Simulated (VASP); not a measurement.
Pt: elastic constants with LDA

Crystal: Pt.

```xyz
1
Lattice="0.0000 1.9456 1.9456 1.9456 0.0000 1.9456 1.9456 1.9456 0.0000" Properties=species:S:1:pos:R:3 pbc="T T T"
Pt    0.0000    0.0000    0.0000
```

```json
{
  "Program": "VASP 6.6.1",
  "Task": "elastic constants",
  "Functional": "LDA",
  "Potentials or basis": "VASP PAW LDA potentials, release 64 (Pt)",
  "Cutoff": "600 eV",
  "k mesh": "24 × 24 × 24",
  "Occupations": "fermi-dirac, width 0.1 eV",
  "Spin": "no spin polarisation",
  "Dipole correction": "no",
  "Ions in elastic constants": "relaxed",
  "Further INCAR settings": "ALGO = Normal; EDIFF = 1e-08; IBRION = 6; POTIM = 0.015; NSW = 1; ISIF = 3"
}
```

```json
{
 "Elastic constants C11, C12, C44": "390, 275, 97 GPa",
 "Voigt bulk modulus": "313 GPa"
}
```

Elastic tensor in Voigt notation (GPa, in the Cartesian axes of the cell as first typed):
```
390 275 275   0   0   0
275 390 275   0   0   0
275 275 390   0   0   0
  0   0   0  97   0   0
  0   0   0   0  97   0
  0   0   0   0   0  97
```

Clamped-ion elastic tensor (GPa):
```
390 275 275   0   0   0
275 390 275   0   0   0
275 275 390   0   0   0
  0   0   0  97   0   0
  0   0   0   0  97   0
  0   0   0   0   0  97
```

It took 28 min on 1 thread of Intel(R) Xeon(R) Platinum 8259CL CPU @ 2.50GHz (Skylake/Cascade Lake), on a shared host, peak memory 1.2 GiB.

Caveat: the cell is under stress, which shifts elastic constants.
